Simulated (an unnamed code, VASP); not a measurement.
# Co3Si in VASP and in the unnamed code

File INCAR:

```
SYSTEM = Co3Si
  PREC = Accurate
  ENCUT = 520
  EDIFF = 1E-7
  ISMEAR = 0
  SIGMA = 0.15
  LREAL = .FALSE.
  LASPH = .TRUE.
  NELM = 60
  ALGO = Fast
  ISIF = 2
  LWAVE = .FALSE.
  LCHARG = .FALSE.
  GGA = PS
  NBANDS = 41
```

The input KPOINTS:

```
regular mesh
0
G
  12 12 10
  0 0 0
```

POSCAR

```
Co3Si
1.0
    4.8891302239      0.0000000000      0.0000000000
   -2.4445651119      4.2341109763      0.0000000000
    0.0000000000      0.0000000000      3.9040737741
Co Si
6 2
Direct
    0.1664189026      0.3328378052      0.7500000000
    0.6671621948      0.8335810974      0.7500000000
    0.1664189026      0.8335810974      0.7500000000
    0.8335810974      0.6671621948      0.2500000000
    0.3328378052      0.1664189026      0.2500000000
    0.8335810974      0.1664189026      0.2500000000
    0.6666666667      0.3333333333      0.8172374589
    0.3333333333      0.6666666667      0.3172374589
```

Input for the unnamed code:

```yaml
crystal:
  lattice:
    - [4.8891302239, 0.0, 0.0]
    - [-2.4445651119, 4.2341109763, 0.0]
    - [0.0, 0.0, 3.9040737741]
  atoms:
    - { symbol: Co, position: [0.1664189026, 0.3328378052, 0.75] }
    - { symbol: Co, position: [0.6671621948, 0.8335810974, 0.75] }
    - { symbol: Co, position: [0.1664189026, 0.8335810974, 0.75] }
    - { symbol: Co, position: [0.8335810974, 0.6671621948, 0.25] }
    - { symbol: Co, position: [0.3328378052, 0.1664189026, 0.25] }
    - { symbol: Co, position: [0.8335810974, 0.1664189026, 0.25] }
    - { symbol: Si, position: [0.6666666667, 0.3333333333, 0.8172374589] }
    - { symbol: Si, position: [0.3333333333, 0.6666666667, 0.3172374589] }
basis:
  ecutwfc: 420
kpoints:
  mp_grid: { grid: [12, 12, 10] }
hamiltonian:
  xc: pbesol
scf:
  occupations: { method: gaussian, width: 0.15 }
output:
  forces: true
  stress: true
  eigenvalues: true
```

Change from the starting cell: all Si atoms moved +0.263 Å, as atom 7 along Cartesian [0 0 1].

Alike in both runs: task single point; functional PBEsol; k mesh 12 × 12 × 10; occupations gaussian, width 0.15 eV; no spin polarisation.

|  | VASP | unnamed code |
| --- | --- | --- |
| version | VASP 6.6.1 | unnamed code |
| potentials or method | VASP PAW PBE potentials, release 64 (Co, Si) | scalar-relativistic, plane waves, PAW |
| plane-wave cutoff (eV) | 520 | 420 |
| valence electrons in the cell | 62 | 110 |

The unnamed code gave:

```
gap on the k mesh at the Fermi level (eV)                     : none
pressure (GPa)                                                : 5.3
traceless stress, the component that is largest in VASP (GPa) : 4.24
rms of the force components (eV/Å)                            : 1.079
```

**Question.** Estimate VASP's values.

**Answer.** gap on the k mesh at the Fermi level (eV): none; pressure (GPa): 5.0; traceless stress, the component that is largest in VASP (GPa): 4.26; rms of the force components (eV/Å): 1.101.

VASP's potentials were made for PBE, not for PBEsol. Atom by atom the forces differ by 0.026 eV/Å (rms over components). A gap of «none» marks a metal or a gap that the smearing closes. VASP's potentials hold 62 valence electrons a cell and the unnamed code's 110, so a difference there can come from the potentials and not from the codes.

Cost of the runs:

|  | VASP | unnamed code |
| --- | --- | --- |
| wall time | not given | 9.3 s |
| run on | 1 core | 2 threads |
| processor | Intel Xeon 8259CL | AMD EPYC 9R45 (Zen 5) |
| launch command | `mpirun -np 1 vasp_std > vasp.out` | `dft run input.yaml --threads 2 --pin off --max-ram 5120MiB --backend cpu --events-out ev --progress --plain --runs-dir out` |

Each time is that of a single run on a host shared with other jobs, which can slow it. A run may also have computed things that aren't shown. The unnamed code was a development build. These times show the scale of the cost.
